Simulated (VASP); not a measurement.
# La2O3 (P-62m) in VASP: single point with LDA

Aim: the single point of La2O3 with LDA.

Everything below comes from runs of VASP 6.6.1. Logs are shortened: lines on timing, memory, paths and dates and some standing lists are left out, and cuts for length are marked.

## Step 1: The cell of the first run

The structure is hexagonal, space group P-62m (No. 189). The conventional cell has a = 6.267 Å, b = 6.267 Å, c = 3.300 Å, α = 90.00°, β = 90.00°, γ = 120.00°. Within 3.3 Å of La (site symmetry -6) lie 6 O at 2.45 Å and 2 La at 3.30 Å. O (site symmetry m2m) has 4 La at 2.45 Å and 6 O at 3.13 to 3.30 Å within 3.3 Å.

## Step 2: Single point, LDA

INCAR

```
ALGO = Normal
EDIFF = 1E-6
ENCUT = 600
GGA_COMPAT = False
ISIF = 2
ISMEAR = 0
LASPH = True
LCHARG = False
LMAXMIX = 6
LREAL = False
LWAVE = False
NBANDS = 28
NELM = 200
PREC = Accurate
SIGMA = 0.01
```

KPOINTS

```
k-points
0
Gamma
  4 4 7
```

POSCAR

```
La2O3
1.0
    6.2667800000      0.0000000000      0.0000000000
   -3.1333900000      5.4271910000      0.0000000000
    0.0000000000      0.0000000000      3.2997660000
La O
2 3
Direct
    0.3333333333      0.6666666667      0.5000000000
    0.6666666667      0.3333333333      0.5000000000
    0.4919860000      0.4919860000      0.0000000000
    0.0000000000      0.5080140000      0.0000000000
    0.5080140000      0.0000000000      0.0000000000
```

Potentials or basis: VASP PAW LDA potentials, release 64 (La, O).

Launch:

```bash
cat potpaw_LDA.64/La/POTCAR potpaw_LDA.64/O/POTCAR > POTCAR
mpirun -np 1 vasp_std > vasp.out
```

OUTCAR:

```text
EDIFF = 1E-6
   ENCUT = 600
   ISIF = 2
   ISMEAR = 0
   LASPH = True
   LREAL = False
   NELM = 200
   PREC = Accurate

 ion  position               nearest neighbor table
   1  0.333  0.667  0.500-   4 2.45   4 2.45   3 2.45   3 2.45   5 2.45   5 2.45   2 3.62   2 3.62
                             2 3.62
   2  0.667  0.333  0.500-   3 2.45   3 2.45   4 2.45   4 2.45   5 2.45   5 2.45   1 3.62   1 3.62
                             1 3.62
   3  0.492  0.492  0.000-   2 2.45   2 2.45   1 2.45   1 2.45
   4  0.000  0.508  0.000-   1 2.45   1 2.45   2 2.45   2 2.45
   5  0.508  0.000  0.000-   2 2.45   2 2.45   1 2.45   1 2.45

  LATTYP: Found a hexagonal cell.
 ALAT       =     6.2667800000
 C/A-ratio  =     0.5265488816

  Lattice vectors:

 A1 = (   6.2667800000,   0.0000000000,   0.0000000000)
 A2 = (  -3.1333900000,   5.4271910000,   0.0000000000)
 A3 = (   0.0000000000,   0.0000000000,   3.2997660000)

Analysis of symmetry for initial positions (statically):
=====================================================================
 Subroutine PRICEL returns:
 Original cell was already a primitive cell.

 Routine SETGRP: Setting up the symmetry group for a
 hexagonal supercell.

 Subroutine GETGRP returns: Found 12 space group operations
 (whereof 12 operations were pure point group operations)
 out of a pool of 24 trial point group operations.

The static configuration has the point symmetry D_3h.

Analysis of symmetry for dynamics (positions and initial velocities):
=====================================================================
 Subroutine PRICEL returns:
 Original cell was already a primitive cell.

 Routine SETGRP: Setting up the symmetry group for a
 hexagonal supercell.

 Subroutine GETGRP returns: Found 12 space group operations
 (whereof 12 operations were pure point group operations)
 out of a pool of 24 trial point group operations.

The dynamic configuration has the point symmetry D_3h.

 Subroutine INISYM returns: Found 12 space group operations
 (whereof 12 operations are pure point group operations),
 and found     1 'primitive' translations

----------------------------------------------------------------------------------------

                                     Primitive cell

  volume of cell :     112.2284

  direct lattice vectors                    reciprocal lattice vectors
     6.266780000  0.000000000  0.000000000     0.159571582  0.092128691  0.000000000
    -3.133390000  5.427191000  0.000000000     0.000000000  0.184257381  0.000000000
     0.000000000  0.000000000  3.299766000     0.000000000  0.000000000  0.303051792

  length of vectors
     6.266780000  6.266780277  3.299766000     0.184257389  0.184257381  0.303051792

  position of ions in fractional coordinates (direct lattice)
     0.333333333  0.666666667  0.500000000
     0.666666667  0.333333333  0.500000000
     0.491986000  0.491986000  0.000000000
     0.000000000  0.508014000  0.000000000
     0.508014000  0.000000000  0.000000000

  ion indices of the primitive-cell ions
   primitive index   ion index
                 1           1
                 2           2
                 3           3
                 4           4
                 5           5

----------------------------------------------------------------------------------------

 KPOINTS: k-points

Automatic generation of k-mesh.
 Grid dimensions read from file:
 generate k-points for:    4    4    7

 Generating k-lattice:

  Cartesian coordinates                     Fractional coordinates (reciprocal lattice)
     0.039892896  0.023032173  0.000000000     0.250000000  0.000000000  0.000000000
     0.000000000  0.046064345  0.000000000     0.000000000  0.250000000  0.000000000
     0.000000000  0.000000000  0.043293113     0.000000000  0.000000000  0.142857143

  Length of vectors
     0.046064347  0.046064345  0.043293113

  Shift w.r.t. Gamma in fractional coordinates (k-lattice)
     0.000000000  0.000000000  0.000000000

 Subroutine IBZKPT returns following result:
 ===========================================

 Found     16 irreducible k-points:

 Following reciprocal coordinates:
            Coordinates               Weight
  0.000000  0.000000  0.000000      1.000000
  0.250000  0.000000  0.000000      6.000000
  0.500000  0.000000  0.000000      3.000000
  0.250000  0.250000  0.000000      6.000000
  0.000000  0.000000  0.142857      2.000000
  0.250000  0.000000  0.142857     12.000000
[... 8 lines left out ...]
  0.500000  0.000000  0.428571      6.000000
  0.250000  0.250000  0.428571     12.000000
   k-points           NKPTS =     16   k-points in BZ     NKDIM =     16   number of bands    NBANDS=     28
   number of dos      NEDOS =    301   number of ions     NIONS =      5
   total plane-waves  NPLWV =  70000
   dimension x,y,z NGX =    50 NGY =   50 NGZ =   28
   dimension x,y,z NGXF=   100 NGYF=  100 NGZF=   56
   ions per type =               2   3
   NGX,Y,Z   is equivalent  to a cutoff of  13.26, 13.26, 14.11 a.u.
   NGXF,Y,Z  is equivalent  to a cutoff of  26.53, 26.53, 28.21 a.u.
 SYSTEM =  unknown system
   PREC   = accura    normal or accurate (medium, high low for compatibility)
   ISTART =      0    job   : 0-new  1-cont  2-samecut
   ICHARG =      2    charge: 1-file 2-atom 10-const
   ISPIN  =      1    spin polarized calculation?
   LNONCOLLINEAR =      F non collinear calculations
   LSORBIT =      F    spin-orbit coupling
   LASPH  =      T    aspherical Exc in radial PAW
   ENCUT  =  600.0 eV  44.10 Ry    6.64 a.u.  12.52 12.52  6.59*2*pi/ulx,y,z
   NELM   =    200;   NELMIN=  2; NELMDL= -5     # of ELM steps
   EDIFF  = 0.1E-05   stopping-criterion for ELM
   LREAL  =      F    real-space projection
   EDIFFG = 0.1E-04   stopping-criterion for IOM
   NSW    =      0    number of steps for IOM
   IBRION =     -1    ionic relax: 0-MD 1-quasi-New 2-CG
   NFREE  =      0    steps in history (QN), initial steepest desc. (CG)
   ISIF   =      2    stress and relaxation
   ISYM   =      2    0-nonsym 1-usesym 2-fastsym
   POTIM  = 0.5000    time-step for ionic-motion
   TEBEG  =    0.0;   TEEND  =   0.0 temperature during run
   PSTRESS=    0.0 pullay stress
   NELECT =      40.0000    total number of electrons
   NUPDOWN=      -1.0000    fix difference up-down
   EMIN   =  10.00;   EMAX   =-10.00  energy-range for DOS
   EFERMI =   0.00;   METHOD = LEGACY
   ISMEAR =     0;   SIGMA  =   0.01  broadening in eV -4-tet -1-fermi 0-gaus
   EFERMI_NEDOS =   21; number of points for ismear=-14 and -15
   IALGO  =     38    algorithm
   IMIX   =      4    mixing-type and parameters
     AMIX     =   0.40;   BMIX     =  1.00
     AMIX_MAG =   1.60;   BMIX_MAG =  1.00
  volume/ion in A,a.u.               =      22.45       151.47
  Fermi-wavevector in a.u.,A,eV,Ry     =   1.160719  2.193442 18.330716  1.347270
  Thomas-Fermi vector in A             =   2.297299
   LORBIT       =      0    0 simple, 1 ext, 2 COOP (PROOUT), +10 PAW based schemes
   GGA     = CA    functional components
   LHFCALC =     F    Hartree Fock is set to
   AEXX    =    0.0000 exact exchange contribution
   IVDW    =     0    specifies the selected vdW correction
   LEPSILON=     F    determine dielectric tensor
   LRPA    =     F    only Hartree local field effects (RPA)
 non-spin polarized calculation
 Gauss-broadening in eV      SIGMA  =   0.01
  energy-cutoff  :      600.00
  volume of cell :      112.23
 maximum number of plane-waves:      3781
   NGX = 25   NGY = 25   NGZ = 13

 number of electron      40.0000012 magnetization

 Free energy of the ion-electron system (eV)
  ---------------------------------------------------
  ext. energy  EPLUGINS =         0.00000000
  ---------------------------------------------------
  free energy    TOTEN  =       -44.39972286 eV

  energy without entropy =      -44.39972286  energy(sigma->0) =      -44.39972286

 E-fermi :   3.0315     XC(G=0):  -8.8237

 val. band max:        2.9583543405   @ k =   0.0000   0.0000   0.4286
 cond. band min:       4.4693915196   @ k =   0.0000   0.0000   0.0000
 fundamental gap:      1.5110371791
 Fermi energy:         3.0315171475

 k-point     1 :       0.0000    0.0000    0.0000
  band No.  band energies     occupation
      1     -27.2853      2.00000
      2     -27.0548      2.00000
      3     -14.1960      2.00000
      4     -14.1960      2.00000
      5     -12.4623      2.00000
      6     -10.8487      2.00000
[... 20 lines left out ...]
     27       7.7396      0.00000
     28       7.7607      0.00000

 k-point     2 :       0.2500    0.0000    0.0000
  band No.  band energies     occupation
      1     -27.2569      2.00000
      2     -27.0851      2.00000
      3     -14.2051      2.00000
      4     -14.0420      2.00000
      5     -12.8155      2.00000
      6     -10.8063      2.00000
[... 20 lines left out ...]
     27       7.7593      0.00000
     28       7.7627      0.00000

 k-point     3 :       0.5000    0.0000    0.0000
  band No.  band energies     occupation
      1     -27.2104      2.00000
      2     -27.1336      2.00000
      3     -14.2140      2.00000
      4     -13.7805      2.00000
      5     -13.2236      2.00000
      6     -10.7624      2.00000
[... 20 lines left out ...]
     27       7.7837      0.00000
     28       7.8022      0.00000

 k-point     4 :       0.2500    0.2500    0.0000
  band No.  band energies     occupation
      1     -27.2104      2.00000
      2     -27.1336      2.00000
      3     -14.2190      2.00000
      4     -13.7669      2.00000
      5     -13.2347      2.00000
      6     -10.7425      2.00000
[... 20 lines left out ...]
     27       7.7718      0.00000
     28       7.8070      0.00000

 k-point     5 :       0.0000    0.0000    0.1429
  band No.  band energies     occupation
      1     -27.2239      2.00000
      2     -27.0030      2.00000
      3     -14.0183      2.00000
      4     -14.0183      2.00000
      5     -13.1106      2.00000
      6     -10.7685      2.00000
[... 20 lines left out ...]
     27       7.6742      0.00000
     28       7.7641      0.00000

 k-point     6 :       0.2500    0.0000    0.1429
  band No.  band energies     occupation
      1     -27.1967      2.00000
      2     -27.0321      2.00000
      3     -14.0270      2.00000
      4     -13.9048      2.00000
      5     -13.2165      2.00000
      6     -10.8071      2.00000
[... 215 lines left out ...]
      5     -12.8349      2.00000
      6     -12.0808      2.00000
[... 20 lines left out ...]
     27       7.4283      0.00000
     28       7.4298      0.00000

 k-point    14 :       0.2500    0.0000    0.4286
  band No.  band energies     occupation
      1     -26.9373      2.00000
      2     -26.8060      2.00000
      3     -14.6892      2.00000
      4     -13.4237      2.00000
      5     -12.8382      2.00000
      6     -11.5374      2.00000
[... 20 lines left out ...]
     27       7.5321      0.00000
     28       7.5699      0.00000

 k-point    15 :       0.5000    0.0000    0.4286
  band No.  band energies     occupation
      1     -26.9015      2.00000
      2     -26.8428      2.00000
      3     -14.4389      2.00000
      4     -13.9172      2.00000
      5     -12.8414      2.00000
      6     -11.2113      2.00000
[... 20 lines left out ...]
     27       7.5627      0.00000
     28       7.7270      0.00000

 k-point    16 :       0.2500    0.2500    0.4286
  band No.  band energies     occupation
      1     -26.9015      2.00000
      2     -26.8428      2.00000
      3     -14.4391      2.00000
      4     -13.9164      2.00000
      5     -12.8432      2.00000
      6     -11.1797      2.00000
[... 20 lines left out ...]
     27       7.6060      0.00000
     28       7.7024      0.00000

------------------------ aborting loop because EDIFF is reached ----------------------------------------

  FORCE on cell =-STRESS in cart. coord.  units (eV):
  Direction    XX          YY          ZZ          XY          YZ          ZX
  --------------------------------------------------------------------------------------
  -------------------------------------------------------------------------------------
  Total       -1.2666909     -1.2666911     -4.5289305      0.0000000      0.0000000     -0.0000000
  in kB      -18.0833356    -18.0833377    -64.6552120      0.0000000      0.0000000     -0.0000000
  external PRESSURE =     -33.6072951 kB  Pullay stress =       0.0000000 kB

 VOLUME and BASIS-vectors are now :
 -----------------------------------------------------------------------------
  energy-cutoff  :      600.00
  volume of cell :      112.23
      direct lattice vectors                 reciprocal lattice vectors
     6.266780000  0.000000000  0.000000000     0.159571582  0.092128691  0.000000000
    -3.133390000  5.427191000  0.000000000     0.000000000  0.184257381  0.000000000
     0.000000000  0.000000000  3.299766000     0.000000000  0.000000000  0.303051792

 POSITION                                       TOTAL-FORCE (eV/Angst)
 -----------------------------------------------------------------------------------
     -0.00000      3.61813      1.64988        -0.000000      0.000000     -0.000000
      3.13339      1.80906      1.64988        -0.000000      0.000000     -0.000000
      1.54158      2.67010      0.00000         0.036395      0.063039      0.000000
     -1.59181      2.75709      0.00000         0.036395     -0.063039     -0.000000
      3.18361      0.00000      0.00000        -0.072791      0.000000      0.000000
 -----------------------------------------------------------------------------------
    total drift:                               -0.000001      0.000000     -0.000000

  FREE ENERGIE OF THE ION-ELECTRON SYSTEM (eV)
  ---------------------------------------------------
  free  energy   TOTEN  =       -44.3997228580 eV

  energy  without entropy=      -44.3997228580  energy(sigma->0) =      -44.39972286
```

Wall time 1.7 min (1 thread of Intel Xeon (Emerald Rapids), shared host); peak memory 0.24 GiB.

Results:

| Quantity | Value |
| --- | --- |
| Free energy | -44.3997 eV |
| Pressure | -3.4 GPa |
| Largest force | 0.073 eV/Å |
| Band gap on the k mesh | 1.51 eV (least direct gap 1.90 eV) |

Forces in eV/Å, atoms in the order of the input:
```
La   0.000  0.000  0.000
La   0.000  0.000  0.000
O    0.036  0.063  0.000
O    0.036 -0.063  0.000
O   -0.073  0.000  0.000
```

Stress tensor (GPa, compression positive):
```
-1.81  0.00  0.00
 0.00 -1.81  0.00
 0.00  0.00 -6.47
```

Caveat: the cell stands under tension; spin-orbit coupling is left out, which moves the levels of the heavy elements. A k mesh can miss the band edges.
